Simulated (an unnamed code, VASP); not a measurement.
B in VASP and in the unnamed code

File INCAR:

```
PREC     = Accurate       # precision mode
ENCUT    = 600            # plane-wave cutoff, eV
EDIFF    = 1E-7           # SCF threshold, eV
ISMEAR   = 0              # smearing method
SIGMA    = 0.1            # smearing width, eV
LREAL    = F              # projectors in reciprocal space
LASPH    = T              # aspherical terms in the spheres
NELM     = 100            # most SCF steps
ALGO     = Normal         # electronic algorithm
ISIF     = 3              # what is computed and relaxed
LWAVE    = F              # write WAVECAR
LCHARG   = F              # write CHGCAR
GGA      = PE             # functional
IBRION   = 2              # ionic algorithm
NSW      = 90             # ionic steps
EDIFFG   = -0.04          # ionic threshold
```

File KPOINTS:

```
Automatic mesh
0
Gamma
  9 9 6
```

POSCAR

```
B
1.0
    2.8609784193      0.0000000000      0.0000000000
   -1.4304892096      2.4776799908      0.0000000000
    0.0000000000      0.0000000000      2.8260863329
B
3
Direct
    0.3333333333      0.6666666667      0.5000000000
    0.0000000000      0.0000000000      0.0000000000
    0.6666666667      0.3333333333      0.5000000000
```

Input for the unnamed code:

```yaml
crystal:
  lattice:
    - [2.8609784193, 0.0, 0.0]
    - [-1.4304892096, 2.4776799908, 0.0]
    - [0.0, 0.0, 2.8260863329]
  atoms:
    - { symbol: B, position: [0.3333333333, 0.6666666667, 0.5] }
    - { symbol: B, position: [0.0, 0.0, 0.0] }
    - { symbol: B, position: [0.6666666667, 0.3333333333, 0.5] }
basis:
  ecutwfc: 420
kpoints:
  mp_grid: { grid: [9, 9, 6] }
hamiltonian:
  xc: pbe
scf:
  occupations: { method: gaussian, width: 0.1 }
  lower_state_search: "off"
output:
  forces: true
  stress: true
  eigenvalues: true
relax:
  adjacent_minimum: "off"
  f_tol: 0.04
  max_steps: 70
  cell: { stress_tol: 0.4 }
```

Alike in both runs: task relaxation of cell and atoms; functional PBE; k mesh 9 × 9 × 6; occupations gaussian, width 0.1 eV; no spin polarisation.

```csv
,VASP,unnamed code
version,VASP 6.6.1,unnamed code
potentials or method,"VASP PAW PBE potentials, release 64 (B)","scalar-relativistic, plane waves, PAW"
plane-wave cutoff (eV),600,420
valence electrons in the cell,9,9
```

|  | VASP | unnamed code | unnamed code less VASP |
| --- | --- | --- | --- |
| gap on the k mesh at the Fermi level, each at its own relaxed structure (eV) | none | none | - |
| relaxed volume (Å³/atom) | 6.68 | 6.67 | -0.015 |
| relaxed length of the cell vector where the two differ most in proportion (Å) | 2.867 | 2.865 | -0.0023 |

A gap of «none» marks a metal or a gap that the smearing closes.

The k mesh is coarse, so the values compare programs but aren't converged.
